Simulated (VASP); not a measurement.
Crystal: PbS.

```
CELL_PARAMETERS angstrom
0.00000 2.96575 2.96575
2.96575 0.00000 2.96575
2.96575 2.96575 0.00000
ATOMIC_POSITIONS crystal
Pb 0.00000 0.00000 0.00000
S 0.50000 0.50000 0.50000
```

| Item | Value |
| --- | --- |
| Program | VASP 6.6.1 |
| Task | relaxation of cell and atoms |
| Functional | LDA |
| Potentials or basis | VASP PAW LDA potentials, release 64 (Pb_d, S) |
| Cutoff | 500 eV |
| k mesh | 10 × 10 × 10 |
| Occupations | gaussian, width 0.02 eV |
| Spin | no spin polarisation |

At the start: pressure -2.5 GPa; volume 26.09 Å³/atom.

Q: How do energy, volume and symmetry change on relaxing?

A: Over 3 steps the energy falls by 8.9 meV/atom and the volume is 24.99 Å³/atom (-4.2 %); space group Fm-3m (No. 225, to 0.1 Å) before and after.

The path:
```csv
step,energy change (eV),largest force (eV/Å),pressure (GPa),volume (Å³)
1,0.0000,0.0000,-2.54,52.17
2,-0.0147,0.0000,1.12,49.12
3,-0.0178,0.0000,0.01,49.98
```

Final structure:
```
Pb S
1.0
     0.00000    2.92371    2.92371
     2.92371    0.00000    2.92371
     2.92371    2.92371    0.00000
Pb S
1 1
Direct
  0.00000 0.00000 0.00000
  0.50000 0.50000 0.50000
```

The LDA cell relaxation behind this (2 atoms in its input) took 83 s of wall time on one MPI rank of Intel Xeon (Emerald Rapids). Command: `mpirun -np 1 vasp_std > vasp.out`. The host was shared with other jobs, which can slow a run.
